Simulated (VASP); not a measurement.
# HW18Se36 (a cell with a defect) in VASP: notebook, part 2 of 2

VASP 6.6.1. The steps go on from the part before.

## 3. Single point, PBE

INCAR

```
PREC = Accurate
ENCUT = 520
EDIFF = 1E-6
ISMEAR = -1
SIGMA = 0.01
LREAL = Auto
LASPH = T
NELM = 80
ALGO = Normal
ISIF = 2
LWAVE = F
LCHARG = F
GGA = PE
NBANDS = 268
NELECT = 468.0
```

KPOINTS

```
regular mesh
0
Gamma
  1 1 1
```

POSCAR

```
HW18Se36
1.0
    9.7497821400      0.0000000800      0.0000000000
   -4.8748911500      8.4435589800      0.0000000000
    0.0000000000      0.0000000000     12.8261208300
W Se H
18 36 1
Direct
    0.2268855171      0.1159072125      0.7482324153
    0.1107505254      0.2185259791      0.2487788148
    0.2250616632      0.4485450697      0.7473558206
    0.1123423146      0.5522300238      0.2486852965
    0.2262097356      0.7811265382      0.7486424334
    0.1109729920      0.8841523174      0.2491984918
    0.5595306745      0.1150453851      0.7485995244
    0.4456223066      0.2185217470      0.2487867038
    0.5613007354      0.4485124801      0.7473767011
    0.4421099824      0.5464104340      0.2478986901
    0.5606288751      0.7834733502      0.7488526947
    0.4407204605      0.8858899941      0.2506071876
    0.8933617448      0.1150601746      0.7486003789
    0.7768898864      0.2159298811      0.2494456554
    0.8930292960      0.4481975752      0.7483370147
    0.7777607563      0.5522771592      0.2486962210
    0.8927518368      0.7811060811      0.7486460858
    0.7830598658      0.8858924618      0.2505980453
    0.1158687148      0.2270458825      0.8789445058
    0.2227565919      0.1076578403      0.3795325903
    0.1147180554      0.2256391166      0.6173732124
    0.2226117918      0.1073580920      0.1182427303
    0.1152258753      0.5589615087      0.8792037744
    0.2213079780      0.4395561879      0.3795947309
    0.1141176341      0.5597023848      0.6171461571
    0.2214101299      0.4397572714      0.1170874469
    0.1155043735      0.8931829195      0.8790793357
    0.2196307264      0.7729872368      0.3809248740
    0.1153136182      0.8928047582      0.6180651204
    0.2225069002      0.7740792271      0.1178000855
    0.4490167246      0.2270420068      0.8789601579
    0.5554676984      0.1083126052      0.3807024081
    0.4487655163      0.2256437077      0.6173597620
    0.5551518216      0.1059163040      0.1182541482
    0.4484762081      0.5591114358      0.8777755758
    0.5560849006      0.4395569940      0.3795692208
    0.4498528524      0.5617753059      0.6177546235
    0.5562172015      0.4397649311      0.1171154813
    0.4484639268      0.8928699395      0.8795854948
    0.5539234482      0.7699379787      0.3749924959
    0.4482580130      0.8933539449      0.6180824934
    0.5563157668      0.7747502461      0.1215756653
    0.7817876334      0.2257640149      0.8793437284
    0.8906977369      0.1083083231      0.3806959617
    0.7817428062      0.2256724683      0.6177600242
    0.8886087276      0.1059053178      0.1182497099
    0.7815697012      0.5589509059      0.8792248309
    0.8889498846      0.4400679407      0.3791195295
    0.7833995131      0.5597009680      0.6171369730
    0.8886326645      0.4394396712      0.1186500119
    0.7822382602      0.8928711340      0.8795718276
    0.8912144991      0.7729813644      0.3809555225
    0.7829247856      0.8933417549      0.6181152553
    0.8894257774      0.7740675202      0.1177682753
    0.5140327144      0.6901474144      0.4886818284
```

Potentials or basis: VASP PAW PBE potentials, release 64 (W_sv, Se, H).

Command:

```
cat potpaw_PBE.64/W_sv/POTCAR potpaw_PBE.64/Se/POTCAR potpaw_PBE.64/H/POTCAR > POTCAR
mpirun -np 1 vasp_gam > vasp.out
```

OUTCAR:

```text
PREC = Accurate
   ENCUT = 520
   EDIFF = 1E-6
   ISMEAR = -1
   LREAL = Auto
   LASPH = T
   NELM = 80
   ISIF = 2
   GGA = PE
   NELECT = 468.0

 ion  position               nearest neighbor table
   1  0.227  0.116  0.748-  33 2.52  21 2.52  31 2.52  19 2.52  29 2.52  27 2.52   7 3.25  13 3.25
                             9 3.25   3 3.25   5 3.26  17 3.26
   2  0.111  0.219  0.249-  24 2.51  44 2.51  46 2.51  26 2.52  22 2.52  20 2.52  10 3.21  18 3.22
[... 600 lines left out ...]
  Total       47.7172577     46.2623021     31.7991949      0.0021505      1.6402652     -0.0024979
  in kB       72.4052866     70.1975640     48.2515118      0.0032632      2.4889082     -0.0037902
  external PRESSURE =      63.6181208 kB  Pullay stress =       0.0000000 kB

 VOLUME and BASIS-vectors are now :
 -----------------------------------------------------------------------------
  energy-cutoff  :      520.00
  volume of cell :     1055.88
      direct lattice vectors                 reciprocal lattice vectors
     9.749782140  0.000000080  0.000000000     0.102566394  0.059216736  0.000000000
    -4.874891150  8.443558980  0.000000000    -0.000000001  0.118433471  0.000000000
     0.000000000  0.000000000 12.826120830     0.000000000  0.000000000  0.077965896

 POSITION                                       TOTAL-FORCE (eV/Angst)
 -----------------------------------------------------------------------------------
      1.64705      0.97867      9.59692        -0.001698      0.000071      0.001790
      0.01450      1.84514      3.19087        -0.006224      0.001525     -0.002620
      0.00769      3.78732      9.58568         0.004208      0.005331      0.003223
     -1.59675      4.66279      3.18967         0.003199      0.000903      0.000719
     -1.60241      6.59549      9.60218         0.001174     -0.000895     -0.000092
     -3.22818      7.46539      3.19625         0.004422     -0.009136     -0.004421
[... 47 lines left out ...]
      4.89821      6.53588      1.51051         0.001909      0.000534     -0.048129
      1.64731      5.82730      6.26789         0.000168     -0.009731      0.018297
 -----------------------------------------------------------------------------------
    total drift:                                0.002550     -0.004679      0.086334

  FREE ENERGIE OF THE ION-ELECTRON SYSTEM (eV)
  ---------------------------------------------------
  free  energy   TOTEN  =      -394.1659893708 eV

  energy  without entropy=     -394.1659893708  energy(sigma->0) =     -394.16598937
```

stdout:

```text
POSCAR found type information on POSCAR W SeH
 POSCAR found :  3 types and      55 ions
 scaLAPACK will be used
 LDA part: xc-table for (Slater+PW92), standard interpolation
 POSCAR, INCAR and KPOINTS ok, starting setup
 FFT: planning ... GRIDC
 FFT: planning ... GRID_SOFT
 FFT: planning ... GRID
 WAVECAR not read
 entering main loop
 the old and the new charge density differ
 old charge density:   469.00000 new  468.00000
    0.929E+01
```

It took 18 min on 1 thread of Intel Xeon 6975P-C (Granite Rapids), shared host; peak memory 1.2 GiB.

Results:

* Free energy: -394.1660 eV
* Largest force: 0.056 eV/Å

Forces on the atoms (eV/Å):
```
W   -0.002  0.000  0.002
W   -0.006  0.002 -0.003
W    0.004  0.005  0.003
W    0.003  0.001  0.001
W    0.001 -0.001  0.000
W    0.004 -0.009 -0.004
W   -0.002 -0.002  0.002
W    0.008 -0.001 -0.005
W    0.001  0.009  0.001
W    0.002  0.006  0.001
W    0.004  0.004  0.013
W   -0.002  0.005 -0.003
W   -0.001 -0.003  0.002
W   -0.001 -0.002 -0.006
W   -0.004  0.000  0.002
W   -0.002 -0.003 -0.001
W   -0.003  0.001  0.001
W    0.001  0.002 -0.001
Se  -0.001  0.001  0.045
Se  -0.001  0.003  0.053
Se   0.000  0.001 -0.055
Se  -0.001  0.002 -0.056
Se  -0.005  0.001  0.048
Se   0.002 -0.007  0.044
Se  -0.001  0.004 -0.048
Se   0.001  0.001 -0.047
Se   0.001 -0.003  0.043
Se  -0.002  0.003  0.050
Se   0.001 -0.003 -0.049
Se  -0.002  0.002 -0.050
Se   0.003 -0.002  0.046
Se   0.000 -0.003  0.051
Se  -0.001 -0.001 -0.051
Se  -0.004 -0.003 -0.042
Se  -0.003  0.002  0.043
Se  -0.006 -0.004  0.049
Se  -0.005 -0.011 -0.033
Se  -0.004  0.002 -0.047
Se   0.000  0.003  0.047
Se   0.000  0.003  0.015
Se  -0.004  0.002 -0.043
Se   0.002  0.002 -0.049
Se   0.002  0.003  0.052
Se   0.003 -0.002  0.049
Se   0.003 -0.003 -0.050
Se   0.006 -0.004 -0.041
Se   0.004 -0.001  0.045
Se   0.003 -0.003  0.053
Se   0.005  0.003 -0.044
Se  -0.001 -0.005 -0.047
Se  -0.004  0.003  0.046
Se  -0.004  0.004  0.049
Se   0.002  0.003 -0.048
Se   0.002  0.001 -0.048
H    0.000 -0.010  0.018
```

Caveat: the k points lie up to 0.74 Å⁻¹ apart; the cell carries a net charge on a neutralising background, which shifts energy and pressure; the cell is charged against a uniform background, so pressure and absolute levels hang on convention; spin-orbit coupling is left out, which moves the levels of the heavy elements.

## 4. Single point, PBE

INCAR

```
ALGO = Normal
EDIFF = 1E-6
ENCUT = 520
GGA = PE
ISIF = 2
ISMEAR = -1
LASPH = T
LCHARG = T
LELF = T
LREAL = Auto
LVHAR = T
LWAVE = F
NBANDS = 268
NELECT = 468.0
NELM = 100
PREC = Accurate
SIGMA = 0.01
```

KPOINTS

```
k-points
0
Gamma
  1 1 1
```

POSCAR

```
HW18Se36
1.0
    9.7497821400      0.0000000800      0.0000000000
   -4.8748911500      8.4435589800      0.0000000000
    0.0000000000      0.0000000000     12.8261208300
W Se H
18 36 1
Direct
    0.2177048963      0.1103085778      0.7488724087
    0.1168851331      0.2269046732      0.2496702660
    0.2177064167      0.4441715859      0.7488897951
    0.1143661426      0.5581847657      0.2490293864
    0.2168240391      0.7768069126      0.7484840606
    0.1143539349      0.8930822901      0.2490206542
    0.5516530665      0.1109584191      0.7489018018
    0.4470072942      0.2208623128      0.2508308664
    0.5492124348      0.4430009863      0.7492117942
    0.4469490786      0.5630341395      0.2508417816
    0.5516492234      0.7774792562      0.7489121713
    0.4486737190      0.8928152195      0.2494385514
    0.8845351351      0.1106516732      0.7486059992
    0.7805735459      0.2260311016      0.2489611662
    0.8842099626      0.4423310050      0.7476414831
    0.7863527346      0.5616342526      0.2481482158
    0.8842117082      0.7786579030      0.7476306459
    0.7805799743      0.8914405591      0.2489492374
    0.1070090964      0.2218891342      0.8796054668
    0.2245774154      0.1131627060      0.3809463566
    0.1071102969      0.2219399421      0.6180239610
    0.2269430551      0.1152235668      0.1185030938
    0.1057006622      0.5546852936      0.8791983289
    0.2245220465      0.4483039665      0.3809510346
    0.1070778607      0.5548987107      0.6176222028
    0.2269228904      0.4486380673      0.1184929582
    0.1057196628      0.8878140141      0.8791916238
    0.2251490970      0.7810512128      0.3797856783
    0.1071058014      0.8889792810      0.6176092604
    0.2254657668      0.7812004390      0.1184790803
    0.4398604902      0.2213809330      0.8798498119
    0.5598154050      0.1125959986      0.3811917933
    0.4393812427      0.2207783435      0.6183874380
    0.5587849270      0.1143944109      0.1180434069
    0.4398605837      0.5552685752      0.8798825576
    0.5628814597      0.4499041179      0.3753813849
    0.4393874316      0.5554031157      0.6183908685
    0.5581092550      0.4475278688      0.1217848343
    0.4395738091      0.8881810363      0.8793217489
    0.5598232429      0.7841716948      0.3811696510
    0.4399530751      0.8883705298      0.6183260009
    0.5587536651      0.7812829840      0.1180531526
    0.7737927230      0.2220944915      0.8794620875
    0.8927577903      0.1148050166      0.3793721472
    0.7730813907      0.2202849465      0.6174208948
    0.8933475867      0.1151041795      0.1189005640
    0.7736821214      0.5552399112      0.8780219795
    0.8933213963      0.4477351242      0.3798174105
    0.7709024926      0.5538415672      0.6180820456
    0.8930897965      0.4475941884      0.1173673646
    0.7737963877      0.8884678790      0.8794772129
    0.8933230337      0.7825009506      0.3798170986
    0.7730757506      0.8895725080      0.6174074847
    0.8930745208      0.7823877282      0.1173431952
    0.6436520820      0.4903405020      0.4891648912
```

Command:

```
cat potpaw_PBE.64/W_sv/POTCAR potpaw_PBE.64/Se/POTCAR potpaw_PBE.64/H/POTCAR > POTCAR
mpirun -np 1 vasp_gam > vasp.out
```

Wall time 20 min (1 thread of Intel Xeon 6975P-C (Granite Rapids), shared host); peak memory 1.2 GiB.

Results (log left out):

| Quantity | Value |
| --- | --- |
| Free energy | -394.1666 eV |
| Largest force | 0.056 eV/Å |

Forces on the atoms (eV/Å):
```
W   -0.001  0.001 -0.002
W   -0.002 -0.001  0.002
W    0.000  0.001 -0.005
W   -0.003 -0.003 -0.003
W   -0.002 -0.001 -0.003
W   -0.006  0.003 -0.001
W   -0.003  0.000  0.000
W   -0.001  0.000  0.004
W    0.000  0.002 -0.006
W    0.002  0.001  0.004
W   -0.001 -0.003 -0.002
W    0.004  0.001 -0.003
W    0.008  0.005 -0.001
W    0.000  0.001 -0.003
W   -0.004  0.002 -0.005
W   -0.002  0.000  0.003
W   -0.001 -0.001 -0.004
W    0.001 -0.003 -0.002
Se   0.002 -0.006  0.045
Se   0.007 -0.007  0.038
Se   0.000  0.002 -0.045
Se   0.004 -0.001 -0.048
Se  -0.002 -0.004  0.053
Se   0.000  0.011  0.040
Se   0.003  0.000 -0.040
Se   0.002  0.003 -0.048
Se  -0.003  0.002  0.056
Se   0.004  0.000  0.053
Se   0.001 -0.001 -0.041
Se   0.005 -0.002 -0.049
Se  -0.007  0.000  0.049
Se   0.000 -0.001  0.046
Se  -0.001  0.002 -0.049
Se   0.003  0.000 -0.048
Se  -0.002 -0.003  0.045
Se  -0.003 -0.001  0.023
Se   0.001 -0.002 -0.049
Se  -0.002  0.000 -0.053
Se  -0.005 -0.001  0.051
Se  -0.003  0.000  0.049
Se   0.001  0.000 -0.047
Se   0.000  0.004 -0.048
Se   0.001  0.006  0.054
Se  -0.002  0.000  0.046
Se  -0.003 -0.001 -0.048
Se  -0.002  0.001 -0.053
Se  -0.002 -0.001  0.056
Se  -0.003  0.002  0.046
Se   0.006 -0.004 -0.038
Se   0.002 -0.001 -0.043
Se   0.006 -0.002  0.052
Se   0.003 -0.004  0.048
Se   0.000 -0.002 -0.050
Se   0.000  0.002 -0.041
H    0.004  0.002  0.013
```

Levels at points of the mesh, in eV from the Fermi level:
| k point | band 230 | band 231 | band 232 | band 233 | band 234 | band 235 | band 236 | band 237 | band 238 | band 239 |
| --- | --- | --- | --- | --- | --- | --- | --- | --- | --- | --- |
| (0.00, 0.00, 0.00) | -0.86 | -0.85 | -0.52 | -0.52 | -0.44 | 0.51 | 0.96 | 1.00 | 1.10 | 1.12 |

Caveat: the k points lie up to 0.74 Å⁻¹ apart; the cell carries a net charge on a neutralising background, which shifts energy and pressure; the cell is charged against a uniform background, so pressure and absolute levels hang on convention; spin-orbit coupling is left out, which moves the levels of the heavy elements.
